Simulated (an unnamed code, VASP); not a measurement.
# One calculation of La3Tl, two programs

File INCAR:

```
ALGO = Normal
EDIFF = 1E-8
ENCUT = 520
ISIF = 2
ISMEAR = -1
LASPH = True
LCHARG = False
LEFG = True
LREAL = False
LWAVE = False
NBANDS = 31
NELM = 60
PREC = Accurate
SIGMA = 0.08
```

File KPOINTS:

```
k-points
0
Gamma
  8 8 8
```

Contents of POSCAR:

```
La3Tl
1.0
    5.0600000000     -0.0253000000     -0.0253000000
   -0.0253000000      5.0600000000     -0.0253000000
   -0.0253000000     -0.0253000000      5.0600000000
La Tl
3 1
Direct
    0.0000000000      0.5000000000      0.5000000000
    0.5000000000      0.0000000000      0.5000000000
    0.5000000000      0.5000000000      0.0000000000
    0.0000000000      0.0000000000      0.0000000000
```

Input for the unnamed code:

```yaml
crystal:
  lattice:
    - [5.06, -0.0253, -0.0253]
    - [-0.0253, 5.06, -0.0253]
    - [-0.0253, -0.0253, 5.06]
  atoms:
    - { symbol: La, position: [0.0, 0.5, 0.5] }
    - { symbol: La, position: [0.5, 0.0, 0.5] }
    - { symbol: La, position: [0.5, 0.5, 0.0] }
    - { symbol: Tl, position: [0.0, 0.0, 0.0] }
kpoints:
  mp_grid: { grid: [8, 8, 8] }
scf:
  occupations: { method: fermi_dirac, width: 0.08 }
hamiltonian:
  xc: lda
  pseudopotentials: { kind: all_electron, datasets: crystal }
output:
  forces: true
  stress: true
  eigenvalues: true
  efg: { contact_densities: true }
```

Change from the starting cell: equal xy, yz and zx shear strains of -1 %, crystal datasets.

Alike in both runs: task electric field gradients; functional LDA; k mesh 8 × 8 × 8; occupations fermi-dirac, width 0.08 eV; no spin polarisation.

|  | VASP | unnamed code |
| --- | --- | --- |
| version | VASP 6.6.1 | unnamed code |
| potentials or method | VASP PAW LDA potentials, release 64 (La, Tl_d), cutoff 520 eV | all-electron PAW with datasets made for the crystal, scalar-relativistic |

VASP gave:

```
pressure (GPa)                                                : -3.6
traceless stress, the component that is largest in VASP (GPa) : 0.19
size of Vzz on the site where it differs most (V/Å²)          : 127.8
```

Task: Estimate the unnamed code's values.

Result: Pressure (GPa): -3.6; traceless stress, the component that is largest in VASP (GPa): 0.19; size of Vzz on the site where it differs most (V/Å²): 120.3.

LDA's correlation is that of Perdew and Zunger in VASP and of Perdew and Wang (1992) in the unnamed code. The unnamed code ran all-electron here, and VASP with PAW potentials.

Spin-orbit coupling is off throughout.

Time and hardware:

|  | unnamed code | VASP |
| --- | --- | --- |
| wall time | 78 s | not given |
| run on | 1 thread | 1 core |
| processor | Arm Neoverse V2 | Intel Xeon Platinum 8488C (Sapphire Rapids) |
| launch command | `dft run input.yaml --threads 1 --pin off --max-ram 4096MiB --backend cpu --events-out ev --progress --plain --runs-dir out` | `mpirun -np 1 vasp_std > vasp.out` |

Each time is that of a single run on a shared host, so it is rough. A time includes anything else that the run computed. The unnamed code was a development build. These times show the scale of the cost.
